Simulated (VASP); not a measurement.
# NaHO (P2_1/m) in VASP: single point with PBE

Aim: the single point of NaHO with PBE.

Everything below comes from runs of VASP 6.6.1. Logs are shortened: lines on timing, memory, paths and dates and some standing lists are left out, and cuts for length are marked.

**1. The cell of the first run**

Symmetry: P2_1/m, No. 11, monoclinic system. The conventional cell has a = 3.450 Å, b = 3.444 Å, c = 5.898 Å, α = 90.00°, β = 103.55°, γ = 90.00°. Within 1.6 Å of O (site symmetry m) lie 1 H at 1.15 Å. Within 3.1 Å of Na (site symmetry m) lie 3 H at 2.28 to 2.54 Å and 6 O at 2.34 to 3.09 Å and 2 Na at 2.66 Å. H (site symmetry m) has 1 O at 1.15 Å within 1.6 Å.

**2. Single point, PBE, collinear spin, ferromagnetic start**

Input file POSCAR:

```
NaHO
1.0
    3.4495952600      0.0000000000      0.0000000000
    0.0000000000      3.4435680100      0.0000000000
   -2.0677983000      0.0000000000      5.7341133300
O Na H
2 2 2
Direct
    0.1640000000      0.2500000000      0.2270000000
    0.8360000000      0.7500000000      0.7730000000
    0.3200000000      0.2500000000      0.8290000000
    0.6800000000      0.7500000000      0.1710000000
    0.0540000000      0.2500000000      0.3860000000
    0.9460000000      0.7500000000      0.6140000000
```

Input file INCAR.step1:

```
SYSTEM = NaHO
PREC = Accurate
ENCUT = 520
EDIFF = 1E-6
ISMEAR = -1
SIGMA = 0.0295
LREAL = .FALSE.
LASPH = .TRUE.
NELM = 150
ALGO = Normal
ISIF = 2
LWAVE = .FALSE.
LCHARG = .TRUE.
ISPIN = 2
MAGMOM = 0.1667 0.1667 0.1667 0.1667 0.1667 0.1667
GGA = PE
NELECT = 27.0
NBANDS = 27
```

Input file KPOINTS.step1:

```
regular mesh
0
G
  6 5 3
  0 0 0
```

Input file INCAR.step2:

```
SYSTEM = NaHO
PREC = Accurate
ENCUT = 520
EDIFF = 1E-6
ISMEAR = -5
SIGMA = 0.0295
LREAL = .FALSE.
LASPH = .TRUE.
NELM = 150
ALGO = Normal
ISIF = 2
LWAVE = .FALSE.
LCHARG = .FALSE.
ISPIN = 2
MAGMOM = 0.1667 0.1667 0.1667 0.1667 0.1667 0.1667
LORBIT = 11
GGA = PE
NEDOS = 2001
ICHARG = 11
NELECT = 27.0
```

Input file KPOINTS.step2:

```
regular mesh
0
G
  9 8 5
  0 0 0
```

Potentials or basis: VASP PAW PBE potentials, release 64 (O, Na_pv, H).

On the command line:

```
> cat potpaw_PBE.64/O/POTCAR potpaw_PBE.64/Na_pv/POTCAR potpaw_PBE.64/H/POTCAR > POTCAR
> cp INCAR.step1 INCAR
> cp KPOINTS.step1 KPOINTS
> mpirun -np 1 vasp_std > vasp.out
> cp INCAR.step2 INCAR
> cp KPOINTS.step2 KPOINTS
> mpirun -np 1 vasp_std > vasp.out
```

OUTCAR:

```text
SYSTEM = NaHO
   PREC = Accurate
   ENCUT = 520
   EDIFF = 1E-6
   ISMEAR = -5
   LREAL = .FALSE.
   LASPH = .TRUE.
   NELM = 150
   ISIF = 2
   ISPIN = 2
   LORBIT = 11
   GGA = PE
   ICHARG = 11
   NELECT = 27.0

 ion  position               nearest neighbor table
   1  0.164  0.250  0.227-   5 1.15   4 2.34   4 2.34
   2  0.836  0.750  0.773-   6 1.15   3 2.34   3 2.34
   3  0.320  0.250  0.829-   2 2.34   2 2.34   4 2.66   4 2.66
   4  0.680  0.750  0.171-   1 2.34   1 2.34   3 2.66   3 2.66
   5  0.054  0.250  0.386-   1 1.15
   6  0.946  0.750  0.614-   2 1.15

  LATTYP: Found a simple monoclinic cell.
 ALAT       =     3.4495952600
 B/A-ratio  =     0.9982527660
 C/A-ratio  =     1.7098398810
 COS(beta)  =    -0.2342721417

  Lattice vectors:

 A1 = (   3.4495952600,   0.0000000000,   0.0000000000)
 A2 = (   0.0000000000,  -3.4435680100,   0.0000000000)
 A3 = (  -1.3817969600,   0.0000000000,  -5.7341133300)

Analysis of symmetry for initial positions (statically):
=====================================================================
 Subroutine PRICEL returns:
 Original cell was already a primitive cell.

 Routine SETGRP: Setting up the symmetry group for a
 simple monoclinic supercell.

 Subroutine GETGRP returns: Found  4 space group operations
 (whereof  2 operations were pure point group operations)
 out of a pool of  4 trial point group operations.

The static configuration has the point symmetry S_2 .
 The point group associated with its full space group is C_2h.

Analysis of symmetry for dynamics (positions and initial velocities):
=====================================================================
 Subroutine PRICEL returns:
 Original cell was already a primitive cell.

 Routine SETGRP: Setting up the symmetry group for a
 simple monoclinic supercell.

 Subroutine GETGRP returns: Found  4 space group operations
 (whereof  2 operations were pure point group operations)
 out of a pool of  4 trial point group operations.

The dynamic configuration has the point symmetry S_2 .
 The point group associated with its full space group is C_2h.

Analysis of structural, dynamic, and magnetic symmetry:
=====================================================================
 Subroutine PRICEL returns:
 Original cell was already a primitive cell.

 Routine SETGRP: Setting up the symmetry group for a
 simple monoclinic supercell.

 Subroutine GETGRP returns: Found  4 space group operations
 (whereof  2 operations were pure point group operations)
 out of a pool of  4 trial point group operations.

The overall configuration has the point symmetry S_2 .
 The point group associated with its full space group is C_2h.

 Subroutine INISYM returns: Found  4 space group operations
 (whereof  2 operations are pure point group operations),
 and found     1 'primitive' translations

----------------------------------------------------------------------------------------

                                     Primitive cell

  volume of cell :      68.1150

  direct lattice vectors                    reciprocal lattice vectors
     3.449595260  0.000000000  0.000000000     0.289889081  0.000000000  0.104537897
     0.000000000  3.443568010  0.000000000     0.000000000  0.290396472  0.000000000
    -2.067798300  0.000000000  5.734113330     0.000000000  0.000000000  0.174394879

  length of vectors
     3.449595260  3.443568010  6.095559490     0.308162054  0.290396472  0.174394879

  position of ions in fractional coordinates (direct lattice)
     0.164000000  0.250000000  0.227000000
     0.836000000  0.750000000  0.773000000
     0.320000000  0.250000000  0.829000000
     0.680000000  0.750000000  0.171000000
     0.054000000  0.250000000  0.386000000
     0.946000000  0.750000000  0.614000000

  ion indices of the primitive-cell ions
   primitive index   ion index
                 1           1
                 2           2
                 3           3
                 4           4
                 5           5
[... 33 lines left out ...]
  0.111111  0.000000  0.000000      2.000000
  0.222222  0.000000  0.000000      2.000000
  0.333333  0.000000 -0.000000      2.000000
  0.444444  0.000000  0.000000      2.000000
  0.000000  0.125000  0.000000      2.000000
[... 16 lines left out ...]
  0.222222  0.500000  0.000000      2.000000
  0.333333  0.500000 -0.000000      2.000000
 [... further k-points ...]
   k-points           NKPTS =    115   k-points in BZ     NKDIM =    115   number of bands    NBANDS=     18
   number of dos      NEDOS =   2001   number of ions     NIONS =      6
   total plane-waves  NPLWV =  37632
   dimension x,y,z NGX =    28 NGY =   28 NGZ =   48
   dimension x,y,z NGXF=    56 NGYF=   56 NGZF=   96
   ions per type =               2   2   2
   NGX,Y,Z   is equivalent  to a cutoff of  13.49, 13.52, 13.09 a.u.
   NGXF,Y,Z  is equivalent  to a cutoff of  26.99, 27.04, 26.18 a.u.
 SYSTEM =  NaHO
   PREC   = accura    normal or accurate (medium, high low for compatibility)
   ISTART =      0    job   : 0-new  1-cont  2-samecut
   ICHARG =     11    charge: 1-file 2-atom 10-const
   ISPIN  =      2    spin polarized calculation?
   LNONCOLLINEAR =      F non collinear calculations
   LSORBIT =      F    spin-orbit coupling
   LASPH  =      T    aspherical Exc in radial PAW
   ENCUT  =  520.0 eV  38.22 Ry    6.18 a.u.   6.41  6.40 11.33*2*pi/ulx,y,z
   NELM   =    150;   NELMIN=  2; NELMDL=  0     # of ELM steps
   EDIFF  = 0.1E-05   stopping-criterion for ELM
   LREAL  =      F    real-space projection
   EDIFFG = 0.1E-04   stopping-criterion for IOM
   NSW    =      0    number of steps for IOM
   IBRION =     -1    ionic relax: 0-MD 1-quasi-New 2-CG
   NFREE  =      0    steps in history (QN), initial steepest desc. (CG)
   ISIF   =      2    stress and relaxation
   ISYM   =      2    0-nonsym 1-usesym 2-fastsym
   POTIM  = 0.5000    time-step for ionic-motion
   TEBEG  =    0.0;   TEEND  =   0.0 temperature during run
   PSTRESS=    0.0 pullay stress
   NELECT =      27.0000    total number of electrons
   NUPDOWN=      -1.0000    fix difference up-down
   EMIN   =  10.00;   EMAX   =-10.00  energy-range for DOS
   EFERMI =   0.00;   METHOD = LEGACY
   ISMEAR =    -5;   SIGMA  =   0.03  broadening in eV -4-tet -1-fermi 0-gaus
   EFERMI_NEDOS =   21; number of points for ismear=-14 and -15
   IALGO  =     38    algorithm
   IMIX   =      4    mixing-type and parameters
     AMIX     =   0.40;   BMIX     =  1.00
     AMIX_MAG =   1.60;   BMIX_MAG =  1.00
  volume/ion in A,a.u.               =      11.35        76.61
  Fermi-wavevector in a.u.,A,eV,Ry     =   1.202583  2.272552 19.676825  1.446206
  Thomas-Fermi vector in A             =   2.338360
   LORBIT       =     11    0 simple, 1 ext, 2 COOP (PROOUT), +10 PAW based schemes
   GGA     = PE    functional components
   LHFCALC =     F    Hartree Fock is set to
   AEXX    =    0.0000 exact exchange contribution
   IVDW    =     0    specifies the selected vdW correction
   LEPSILON=     F    determine dielectric tensor
   LRPA    =     F    only Hartree local field effects (RPA)
 spin polarized calculation
 Fermi weights with tetrahedron method with Bloechl corrections
  energy-cutoff  :      520.00
  volume of cell :       68.12
 maximum number of plane-waves:      1852
 NGX is ok and might be reduce to    28

 number of electron      27.0000000 magnetization       0.9999869

 Free energy of the ion-electron system (eV)
  ---------------------------------------------------
  ext. energy  EPLUGINS =         0.00000000
  ---------------------------------------------------
  free energy    TOTEN  =       -24.08955090 eV

  energy without entropy =      -24.08955090  energy(sigma->0) =      -24.08955090

 E-fermi :  -1.3575     XC(G=0):  -8.2177

 val. band max:       -1.3012803871   @ k =  -0.1111   0.0000   0.4000
 cond. band min:      -1.3642833201   @ k =  -0.2222   0.2500   0.2000
 fundamental gap:     -0.0630029330
 Fermi energy:        -1.3575209340

 spin component 1

 k-point     1 :       0.0000    0.0000    0.0000
  band No.  band energies     occupation
      1     -22.1422      1.00000
      2     -22.0078      1.00000
      3     -21.9473      1.00000
      4     -21.8772      1.00000
      5     -21.8577      1.00000
      6     -21.8202      1.00000
[... 493 lines left out ...]
     17       8.7813      0.00000
     18       8.7813      0.00000

 [... further k-points ...]

 spin component 2

 k-point     1 :       0.0000    0.0000    0.0000
  band No.  band energies     occupation
      1     -22.1436      1.00000
      2     -22.0058      1.00000
      3     -21.9467      1.00000
      4     -21.8752      1.00000
      5     -21.8579      1.00000
      6     -21.8193      1.00000
[... 493 lines left out ...]
     17       8.8988      0.00000
     18       8.8988      0.00000

 [... further k-points ...]

------------------------ aborting loop because EDIFF is reached ----------------------------------------

  FORCE on cell =-STRESS in cart. coord.  units (eV):
  Direction    XX          YY          ZZ          XY          YZ          ZX
  --------------------------------------------------------------------------------------
  -------------------------------------------------------------------------------------
  Total      -11.2372558     -1.8704734     -8.5775815      0.0000000      0.0000000      6.6233311
  in kB     -264.3186274    -43.9965927   -201.7587398      0.0000000      0.0000000    155.7915744
  external PRESSURE =    -170.0246533 kB  Pullay stress =       0.0000000 kB

 VOLUME and BASIS-vectors are now :
 -----------------------------------------------------------------------------
  energy-cutoff  :      520.00
  volume of cell :       68.12
      direct lattice vectors                 reciprocal lattice vectors
     3.449595260  0.000000000  0.000000000     0.289889081  0.000000000  0.104537897
     0.000000000  3.443568010  0.000000000     0.000000000  0.290396472  0.000000000
    -2.067798300  0.000000000  5.734113330     0.000000000  0.000000000  0.174394879

 POSITION                                       TOTAL-FORCE (eV/Angst)
 -----------------------------------------------------------------------------------
      0.09634      0.86089      1.30164        -2.491607      0.000000      3.300431
      1.28545      2.58268      4.43247         2.491607      0.000000     -3.300431
     -0.61033      0.86089      4.75358         0.322223      0.000000     -0.141019
      1.99213      2.58268      0.98053        -0.322223     -0.000000      0.141019
     -0.61189      0.86089      2.21337         3.064356      0.000000     -3.245093
      1.99369      2.58268      3.52075        -3.064356      0.000000      3.245093
 -----------------------------------------------------------------------------------
    total drift:                                0.000000     -0.000000      0.000000

  FREE ENERGIE OF THE ION-ELECTRON SYSTEM (eV)
  ---------------------------------------------------
  free  energy   TOTEN  =       -24.0895508978 eV

  energy  without entropy=      -24.0895508978  energy(sigma->0) =      -24.08955090

 total charge

# of ion       s       p       d       tot
------------------------------------------
    1        1.576   3.251   0.000   4.828
    2        1.576   3.251   0.000   4.828
    3        0.041   5.975   0.000   6.017
    4        0.041   5.975   0.000   6.017
    5        0.473   0.044   0.000   0.518
    6        0.473   0.044   0.000   0.518
--------------------------------------------------
tot          4.182  18.542   0.000  22.724

 magnetization (x)

# of ion       s       p       d       tot
------------------------------------------
    1        0.005   0.409   0.000   0.414
    2        0.005   0.409   0.000   0.414
    3       -0.003   0.001   0.000  -0.002
    4       -0.003   0.001   0.000  -0.002
    5       -0.009   0.002   0.000  -0.007
    6       -0.009   0.002   0.000  -0.007
--------------------------------------------------
tot         -0.013   0.823   0.000   0.810
```

Run time: 1.8 min. Hardware: 1 thread of Intel Xeon 6975P-C (Granite Rapids), shared host; peak memory 0.34 GiB.

Results:

| Property | Result |
| --- | --- |
| Net moment | 1.00 μB per cell |
| Site moments | O +0.41; Na -0.00; H -0.01 μB |
| Valence electrons inside the program's atomic spheres | O 4.83; Na 6.02; H 0.52 |

Caveat: the k points lie up to 0.37 Å⁻¹ apart; the cell carries a net charge on a neutralising background, which shifts energy and pressure; the cell is charged against a uniform background, so pressure and absolute levels hang on convention; tetrahedron occupations give inexact forces and stress in metals.
